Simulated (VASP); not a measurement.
Crystal: Al4B3P.

```
CELL_PARAMETERS angstrom
3.10000 0.00000 0.00000
-1.55000 2.68468 0.00000
0.00000 0.00000 12.00000
ATOMIC_POSITIONS crystal
Al 0.00000 0.00000 0.27400
Al 0.66667 0.33333 0.48600
Al 0.00000 0.00000 0.00000
Al 0.33333 0.66667 0.77500
B 0.33333 0.66667 0.38000
B 0.33333 0.66667 0.13700
B 0.66667 0.33333 0.13700
P 0.00000 0.00000 0.63000
```

| Quantity | Value |
| --- | --- |
| Program | VASP 6.6.1 |
| Task | relaxation of cell and atoms |
| Functional | PBE |
| Potentials or basis | VASP PAW PBE potentials, release 64 (Al, B, P) |
| Cutoff | 500 eV |
| k mesh | 6 × 6 × 2 |
| Occupations | gaussian, width 0.2 eV |
| Spin | no spin polarisation |

At the start: pressure 0.3 GPa; volume 12.48 Å³/atom.

Q: Where does the relaxation end?

A: Over 17 steps the energy falls by 64.2 meV/atom and the volume is 12.13 Å³/atom (-2.8 %); space group P3m1 (No. 156, to 0.1 Å) before and after.

Step by step:
```
step  energy change (eV)  largest force (eV/Å)  pressure (GPa)  volume (Å³)
   1              0.0000                0.8482            0.32        99.87
   2             -0.1053                0.6299           -0.70       100.22
   3             -0.1747                0.5157           -1.91       100.79
   4             -0.2761                0.4802           -0.46        98.85
   5             -0.3705                0.6386            6.22        93.12
   6             -0.3975                0.5452            2.86        95.56
   7             -0.4038                0.5708            3.74        94.86
   8             -0.4511                0.4536            2.64        95.41
   9             -0.4551                0.4083            2.25        95.63
  10             -0.4805                0.3304            0.62        96.81
  11             -0.4894                0.2534           -1.00        98.09
  12             -0.4964                0.2247           -0.54        97.74
  13             -0.5005                0.1808            0.18        97.22
  14             -0.5046                0.1448            0.12        97.20
  15             -0.5111                0.1236           -0.02        97.15
  16             -0.5112                0.1208           -0.04        97.14
  17             -0.5137                0.0695           -0.01        97.06
```

Final structure:
```xyz
8
Lattice="3.1050 0.0000 0.0000 -1.5525 2.6890 0.0000 0.0000 0.0000 11.6253" Properties=species:S:1:pos:R:3 pbc="T T T"
Al    0.0000    0.0000    3.1810
Al    1.5525    0.8963    5.7705
Al    0.0000    0.0000   11.4116
Al    0.0000    1.7927    9.2480
B     0.0000    1.7927    4.4945
B     0.0000    1.7927    1.3513
B     1.5525    0.8963    1.3804
P     1.5525    2.6890    7.5597
```

Caveat: the k points lie up to 0.39 Å⁻¹ apart in the final cell, too coarse for converged energies and pressures of a metal; the relaxation stopped at a loose force limit of 0.08 eV/Å, so its end isn't a converged minimum.

Cost: the PBE cell relaxation behind this (8 atoms in its input) took 5.8 min of wall time on one MPI rank of Intel Xeon 8481C. The command was `mpirun -np 1 vasp_std > vasp.out`. The host was shared, so the time is rough.
